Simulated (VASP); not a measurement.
# Al16HNO23 (a cell with a defect) (N_O-H) in VASP: single point with PBE

Aim: the single point of Al16HNO23 (a cell with a defect) (N_O-H) with PBE.

All numbers are computed with VASP 6.6.1; they aren't measurements. Logs are shortened: lines on timing, memory, paths and dates and some standing lists are left out, and cuts for length are marked.

## (1) The cell of the first run

The cell holds a defect, 41 atoms: a = 5.181 Å, b = 10.361 Å, c = 10.361 Å, α = 55.29°, β = 55.29°, γ = 55.29°.

## (2) Single point, PBE, collinear spin

Input file INCAR:

```
SYSTEM = Al16HNO23
  ALGO = Normal
  EDIFF = 1E-6
  ENCUT = 520
  GGA = PE
  ISIF = 2
  ISMEAR = 0
  ISPIN = 2
  LASPH = .TRUE.
  LCHARG = .FALSE.
  LORBIT = 11
  LREAL = Auto
  LWAVE = .FALSE.
  MAGMOM = 0 0 0 0 0 0 0 0 0 0 0 0 0 0 0 0 0.01 0.01 0 0 0.05 0 0 0.04 0.02 0.09 0 0.01 0 0 0.01 0.04 0 0.02 0.1 0 0.01 0.01 0.02 0.15 0
  NBANDS = 126
  NELECT = 191.0
  NELM = 150
  NUPDOWN = 1.0
  PREC = Accurate
  SIGMA = 0.01
```

Input file KPOINTS:

```
Automatic mesh
0
Gamma
  1 1 1
  0.25 0.25 0.25
```

Input file POSCAR:

```
Al16HNO23
1.0
    2.4039417600      1.3879164200      4.3742070900
   -4.8078835200      2.7758328500      8.7484141900
    0.0000000000     -5.5516656900      8.7484141900
Al O N H
16 23 1 1
Direct
    0.6423140878      0.3281731713      0.3233312509
    0.8606214934      0.4314450109      0.4137708154
    0.1503754463      0.0758064758      0.0761097348
    0.3478900583      0.1782774737      0.1803711244
    0.6579669573      0.3216613771      0.8395816238
    0.8560985461      0.4297620009      0.9310648908
    0.1429779563      0.0772495726      0.5754525601
    0.3485400608      0.1760765031      0.6768103300
    0.6444028667      0.8269127875      0.3241982175
    0.8473350204      0.9325256536      0.4251060607
    0.1485508986      0.5793737247      0.0723582354
    0.3504339672      0.6814572958      0.1746604818
    0.6449665967      0.8296696164      0.8253822158
    0.8498654613      0.9298242871      0.9279593355
    0.1302651581      0.5855008495      0.5653027322
    0.3422437985      0.6830848067      0.6811826325
    0.4393494532      0.0312087200      0.3776630702
    0.9417703959      0.1283639873      0.2808496074
    0.0545949456      0.3798223288      0.2209302787
    0.7503910099      0.2251656642      0.0331823057
    0.2465071185      0.2807189090      0.4721723257
    0.5537418570      0.4767044272      0.1256912066
    0.4417704973      0.0329280684      0.8755923659
    0.9445670259      0.1276544034      0.7808842964
    0.0618218078      0.3778030294      0.7227569683
    0.7446902740      0.2250323181      0.5290026553
    0.2520649653      0.2806192751      0.9762070475
    0.4389483744      0.5319607973      0.3736381827
    0.9413416198      0.6299079795      0.2766066318
    0.0526802243      0.8783288930      0.2244243211
    0.7503176788      0.7258590829      0.0267447640
    0.2478979476      0.7776931651      0.4744915638
    0.5542399690      0.9751422576      0.1266588914
    0.4496261735      0.5330059726      0.8752859937
    0.9567510572      0.6247556694      0.7756209181
    0.0505495371      0.8802210551      0.7232025856
    0.7374194922      0.7249238187      0.5290938126
    0.2509289275      0.7819769976      0.9712811850
    0.5551962093      0.9737053318      0.6261385304
    0.5673687382      0.4536457383      0.6340461269
    0.4440323269      0.3732055035      0.6895871236
```

Potentials or basis: VASP PAW PBE potentials, release 64 (Al, O, N, H).

Started as:

```bash
$ cat potpaw_PBE.64/Al/POTCAR potpaw_PBE.64/O/POTCAR potpaw_PBE.64/N/POTCAR potpaw_PBE.64/H/POTCAR > POTCAR
$ mpirun -np 1 vasp_std > vasp.out
```

OUTCAR:

```text
SYSTEM = Al16HNO23
   EDIFF = 1E-6
   ENCUT = 520
   GGA = PE
   ISIF = 2
   ISMEAR = 0
   ISPIN = 2
   LASPH = .TRUE.
   LORBIT = 11
   LREAL = Auto
   NELECT = 191.0
   NELM = 150
   NUPDOWN = 1.0
   PREC = Accurate

 ion  position               nearest neighbor table
   1  0.642  0.328  0.323-  22 1.86  18 1.87  21 1.87  28 1.98  26 2.00  19 2.01   2 2.65   4 2.82
                            12 2.83   8 2.83   6 3.19   2 3.21  10 3.23
   2  0.861  0.431  0.414-  29 1.84  21 1.88  19 1.90  40 1.95  28 2.00  26 2.02   1 2.65  11 2.74
                             7 2.84  15 2.92   1 3.21   9 3.25
   3  0.150  0.076  0.076-  20 1.87  23 1.87  30 1.88  33 1.97  18 2.00  27 2.00   4 2.67  10 2.80
                            14 2.80   6 2.83  12 3.23   8 3.28   4 3.28
   4  0.348  0.178  0.180-  17 1.86  19 1.87  20 1.90  27 1.97  18 1.98  33 1.99   3 2.67   5 2.75
                             9 2.81   1 2.82   7 3.23  11 3.27   3 3.28
   5  0.658  0.322  0.840-  20 1.88  27 1.88  24 1.89  40 1.93  34 1.97  25 1.97  41 2.07   6 2.61
                             4 2.75   8 2.79  16 2.91  14 3.24   6 3.29
   6  0.856  0.430  0.931-  22 1.85  27 1.86  35 1.87  20 2.01  34 2.01  25 2.03   5 2.61  11 2.83
                             3 2.83  15 2.92   1 3.19  13 3.26   5 3.29
   7  0.143  0.077  0.575-  36 1.86  17 1.87  26 1.88  21 1.99  39 2.00  24 2.01   8 2.65  10 2.82
                            14 2.82   2 2.84  16 3.22   4 3.23   8 3.25
   8  0.349  0.176  0.677-  23 1.87  26 1.88  25 1.90  24 1.95  39 1.97  21 1.99   7 2.65  13 2.78
                             5 2.79   1 2.83   7 3.25   3 3.28  15 3.32
   9  0.644  0.827  0.324-  33 1.86  29 1.87  32 1.88  37 1.97  30 2.00  17 2.01  10 2.69   4 2.81
                            12 2.82  16 2.85  14 3.23   2 3.25  10 3.25
  10  0.847  0.933  0.425-  18 1.85  39 1.87  32 1.90  30 1.98  17 1.98  37 2.04   9 2.69  15 2.77
                             3 2.80   7 2.82   1 3.23   9 3.25  13 3.27
  11  0.149  0.579  0.072-  34 1.86  31 1.87  19 1.88  38 1.98  29 1.98  22 1.99  12 2.67   2 2.74
                            14 2.81   6 2.83  16 3.20  12 3.26   4 3.27
  12  0.350  0.681  0.175-  28 1.87  30 1.87  31 1.88  38 1.98  22 1.99  29 2.00  11 2.67  13 2.80
                             9 2.82   1 2.83  15 3.18   3 3.23  11 3.26
  13  0.645  0.830  0.825-  38 1.87  39 1.87  35 1.94  31 1.97  36 1.97  23 1.98  14 2.67   8 2.78
                            16 2.79  12 2.80  14 3.25   6 3.26  10 3.27
  14  0.850  0.930  0.928-  33 1.87  24 1.87  38 1.88  31 1.99  36 1.99  23 1.99  13 2.67   3 2.80
                            11 2.81   7 2.82   9 3.23   5 3.24  13 3.25
  15  0.130  0.586  0.565-  37 1.81  28 1.85  25 1.91  32 1.95  35 2.02  41 2.06  40 2.17  10 2.77
                            16 2.80   6 2.92   2 2.92  12 3.18  16 3.20   8 3.32
  16  0.342  0.683  0.681-  36 1.84  37 1.85  34 1.87  35 1.95  32 2.01  40 2.18  13 2.79  15 2.80
                             9 2.85   5 2.91  11 3.20  15 3.20   7 3.22
  17  0.439  0.031  0.378-   4 1.86   7 1.87  10 1.98   9 2.01
  18  0.942  0.128  0.281-  10 1.85   1 1.87   4 1.98   3 2.00
  19  0.055  0.380  0.221-   4 1.87  11 1.88   2 1.90   1 2.01
  20  0.750  0.225  0.033-   3 1.87   5 1.88   4 1.90   6 2.01
  21  0.247  0.281  0.472-   1 1.87   2 1.88   7 1.99   8 1.99
  22  0.554  0.477  0.126-   6 1.85   1 1.86  12 1.99  11 1.99
[... 15 lines left out ...]
  38  0.251  0.782  0.971-  13 1.87  14 1.88  11 1.98  12 1.98
  39  0.555  0.974  0.626-  10 1.87  13 1.87   8 1.97   7 2.00
  40  0.567  0.454  0.634-  41 1.04   5 1.93   2 1.95  15 2.17  16 2.18
  41  0.444  0.373  0.690-  40 1.04  15 2.06   5 2.07

  LATTYP: Found a base centered monoclinic cell.
 ALAT       =    14.1357249055
 B/A-ratio  =     0.6802457681
 C/A-ratio  =     0.3664920511
 COS(beta)  =    -0.1016821385

  Lattice vectors:

 A1 = (   7.2118252800,  -1.3879164300,  -4.3742071000)
 A2 = (   2.4039417600,   6.9395821100,  -4.3742071000)
 A3 = (   2.4039417600,   1.3879164200,   4.3742070900)

Analysis of symmetry for initial positions (statically):
=====================================================================
 Subroutine PRICEL returns:
 Original cell was already a primitive cell.

 Routine SETGRP: Setting up the symmetry group for a
 base centered monoclinic supercell.

 Subroutine GETGRP returns: Found  1 space group operations
 (whereof  1 operations were pure point group operations)
 out of a pool of  4 trial point group operations.

The static configuration has the point symmetry C_1 .

Analysis of symmetry for dynamics (positions and initial velocities):
=====================================================================
 Subroutine PRICEL returns:
 Original cell was already a primitive cell.

 Routine SETGRP: Setting up the symmetry group for a
 base centered monoclinic supercell.

 Subroutine GETGRP returns: Found  1 space group operations
 (whereof  1 operations were pure point group operations)
 out of a pool of  4 trial point group operations.

The dynamic configuration has the point symmetry C_1 .

Analysis of structural, dynamic, and magnetic symmetry:
=====================================================================
 Subroutine PRICEL returns:
 Original cell was already a primitive cell.
[... 165 lines left out ...]
   NSW    =      0    number of steps for IOM
   IBRION =     -1    ionic relax: 0-MD 1-quasi-New 2-CG
   NFREE  =      0    steps in history (QN), initial steepest desc. (CG)
   ISIF   =      2    stress and relaxation
   ISYM   =      2    0-nonsym 1-usesym 2-fastsym
   POTIM  = 0.5000    time-step for ionic-motion
   TEBEG  =    0.0;   TEEND  =   0.0 temperature during run
   PSTRESS=    0.0 pullay stress
   NELECT =     191.0000    total number of electrons
   NUPDOWN=       1.0000    fix difference up-down
   EMIN   =  10.00;   EMAX   =-10.00  energy-range for DOS
   EFERMI =   0.00;   METHOD = LEGACY
   ISMEAR =     0;   SIGMA  =   0.01  broadening in eV -4-tet -1-fermi 0-gaus
   EFERMI_NEDOS =   21; number of points for ismear=-14 and -15
   IALGO  =     38    algorithm
   IMIX   =      4    mixing-type and parameters
     AMIX     =   0.40;   BMIX     =  1.00
     AMIX_MAG =   1.60;   BMIX_MAG =  1.00
  volume/ion in A,a.u.               =       8.54        57.65
  Fermi-wavevector in a.u.,A,eV,Ry     =   1.337478  2.527467 24.338749  1.788848
  Thomas-Fermi vector in A             =   2.466024
   LORBIT       =     11    0 simple, 1 ext, 2 COOP (PROOUT), +10 PAW based schemes
   GGA     = PE    functional components
   LHFCALC =     F    Hartree Fock is set to
   AEXX    =    0.0000 exact exchange contribution
   IVDW    =     0    specifies the selected vdW correction
   LEPSILON=     F    determine dielectric tensor
   LRPA    =     F    only Hartree local field effects (RPA)
 spin polarized calculation
 Gauss-broadening in eV      SIGMA  =   0.01
  energy-cutoff  :      520.00
  volume of cell :      350.27
 maximum number of plane-waves:      9444
 NGX is ok and might be reduce to    40
   NGX = 19   NGY = 39   NGZ = 39

 number of electron     190.9999988 magnetization       1.0000612

 Free energy of the ion-electron system (eV)
  ---------------------------------------------------
  ext. energy  EPLUGINS =         0.00000000
  ---------------------------------------------------
  free energy    TOTEN  =      -308.34013830 eV

  energy without entropy =     -308.34013830  energy(sigma->0) =     -308.34013830

 E-fermi :   5.8743     XC(G=0): -11.5442

 val. band max:        5.8044203011   @ k =   0.2500   0.2500   0.2500
 cond. band min:       6.3888673254   @ k =   0.2500   0.2500   0.2500
 fundamental gap:      0.5844470243
 Fermi energy:         5.8743232192

 spin component 1

 k-point     1 :       0.2500    0.2500    0.2500
  band No.  band energies     occupation
      1     -12.9856      1.00000
      2     -12.0309      1.00000
      3     -12.0223      1.00000
      4     -11.9563      1.00000
      5     -11.9171      1.00000
      6     -11.8894      1.00000
[... 99 lines left out ...]
    106      15.5468      0.00000
    107      15.6552      0.00000
 Fermi energy:         5.8743232192

 spin component 2

 k-point     1 :       0.2500    0.2500    0.2500
  band No.  band energies     occupation
      1     -12.9521      1.00000
      2     -12.0077      1.00000
      3     -11.9682      1.00000
      4     -11.9249      1.00000
      5     -11.9034      1.00000
      6     -11.8517      1.00000
[... 99 lines left out ...]
    106      15.5803      0.00000
    107      15.6808      0.00000
 [bands above 107 left out]

------------------------ aborting loop because EDIFF is reached ----------------------------------------

  FORCE on cell =-STRESS in cart. coord.  units (eV):
  Direction    XX          YY          ZZ          XY          YZ          ZX
  --------------------------------------------------------------------------------------
  -------------------------------------------------------------------------------------
  Total       -7.7839636     -5.3255474     -3.6432069     -0.9256646     -2.6062123      1.6716062
  in kB      -35.6052090    -24.3599839    -16.6646648     -4.2341518    -11.9212702      7.6462189
  external PRESSURE =     -25.5432859 kB  Pullay stress =       0.0000000 kB

 VOLUME and BASIS-vectors are now :
 -----------------------------------------------------------------------------
  energy-cutoff  :      520.00
  volume of cell :      350.27
      direct lattice vectors                 reciprocal lattice vectors
     2.403941760  1.387916420  4.374207090     0.207991728  0.120084080  0.076204287
    -4.807883520  2.775832850  8.748414190    -0.103995864  0.060042040  0.038102144
     0.000000000 -5.551665690  8.748414190    -0.000000000 -0.120084080  0.038102144

 POSITION                                       TOTAL-FORCE (eV/Angst)
 -----------------------------------------------------------------------------------
     -0.03373      0.00741      8.50925         0.005160     -0.001392     -0.009022
     -0.00545      0.09497     11.15883        -0.006086     -0.011509      0.015796
     -0.00297     -0.00340      1.98680         0.001090     -0.002027     -0.006369
     -0.02083     -0.02365      4.65935         0.000733     -0.001628      0.013415
      0.03520     -2.85500     13.03712        -0.005119      0.007322     -0.005730
     -0.00823     -2.78782     15.64983        -0.006977     -0.002056      0.003217
[... 33 lines left out ...]
     -0.81715     -1.47331     11.99737         0.002366      0.014146     -0.000315
     -0.72690     -2.17612     11.24004        -0.002058     -0.008863     -0.012706
 -----------------------------------------------------------------------------------
    total drift:                               -0.004768      0.011412      0.016786

  FREE ENERGIE OF THE ION-ELECTRON SYSTEM (eV)
  ---------------------------------------------------
  free  energy   TOTEN  =      -308.3401382999 eV

  energy  without entropy=     -308.3401382999  energy(sigma->0) =     -308.34013830

 total charge

# of ion       s       p       d       tot
------------------------------------------
    1        0.305   0.385   0.000   0.689
    2        0.314   0.397   0.000   0.711
    3        0.304   0.383   0.000   0.687
    4        0.304   0.385   0.000   0.689
    5        0.314   0.408   0.000   0.722
    6        0.306   0.385   0.000   0.691
[... 33 lines left out ...]
   40        1.260   2.583   0.000   3.843
   41        0.618   0.100   0.000   0.719
--------------------------------------------------
tot         42.351  92.100   0.000 134.450

 magnetization (x)

# of ion       s       p       d       tot
------------------------------------------
    1       -0.000  -0.000   0.000  -0.000
    2       -0.001   0.003   0.000   0.002
    3       -0.000   0.000   0.000   0.000
    4        0.000  -0.000   0.000  -0.000
    5       -0.001  -0.001   0.000  -0.002
    6       -0.000  -0.001   0.000  -0.001
[... 33 lines left out ...]
   40        0.010   0.354   0.000   0.365
   41       -0.006   0.004   0.000  -0.003
--------------------------------------------------
tot          0.005   0.773   0.000   0.778
```

Wall time 5.5 min (1 thread of AMD EPYC 7R43 (Zen 3), shared host); peak memory 0.73 GiB.

Results:

* Free energy: -308.3401 eV
* Largest force: 0.020 eV/Å
* Net moment: 1.00 μB per cell
* Site moments: Al -0.00, +0.00; O +0.01, +0.00, +0.05, +0.04, +0.02, +0.08, +0.03, +0.09; N +0.36; H -0.00 μB
* Valence electrons inside the program's atomic spheres: Al 0.69, 0.71, 0.72, 0.68, 0.70; O 5.17, 5.18, 5.15, 5.16, 5.14; N 3.84; H 0.72

Forces on the atoms (eV/Å):
```
Al   0.005 -0.001 -0.009
Al  -0.006 -0.012  0.016
Al   0.001 -0.002 -0.006
Al   0.001 -0.002  0.013
Al  -0.005  0.007 -0.006
Al  -0.007 -0.002  0.003
Al  -0.001 -0.004 -0.016
Al   0.005  0.006  0.009
Al  -0.001 -0.004 -0.003
Al   0.000  0.000 -0.001
Al  -0.004  0.003 -0.008
Al  -0.004  0.006  0.006
Al   0.006  0.000 -0.012
Al   0.006  0.001  0.008
Al  -0.006 -0.003 -0.004
Al   0.009  0.007  0.006
O    0.002 -0.001  0.001
O   -0.007  0.002  0.000
O    0.009  0.005  0.000
O    0.008 -0.004  0.002
O   -0.004  0.003  0.000
O    0.000  0.000  0.001
O   -0.005 -0.002  0.002
O   -0.009 -0.005 -0.002
O    0.006  0.007  0.010
O   -0.001 -0.002 -0.001
O   -0.005  0.007 -0.005
O    0.004 -0.009  0.002
O   -0.006 -0.002  0.003
O    0.006  0.000  0.002
O    0.006 -0.006  0.000
O    0.001  0.002  0.003
O   -0.004  0.003  0.001
O    0.003 -0.002 -0.002
O   -0.007 -0.002 -0.001
O    0.001  0.002  0.004
O    0.003 -0.002 -0.001
O    0.000  0.000  0.001
O    0.000  0.002 -0.004
N    0.002  0.014  0.000
H   -0.002 -0.009 -0.013
```

Caveat: the k points lie up to 1.58 Å⁻¹ apart; the cell carries a net charge on a neutralising background, which shifts energy and pressure; the cell is charged against a uniform background, so pressure and absolute levels hang on convention; the total moment is fixed, so each spin has its own Fermi level.
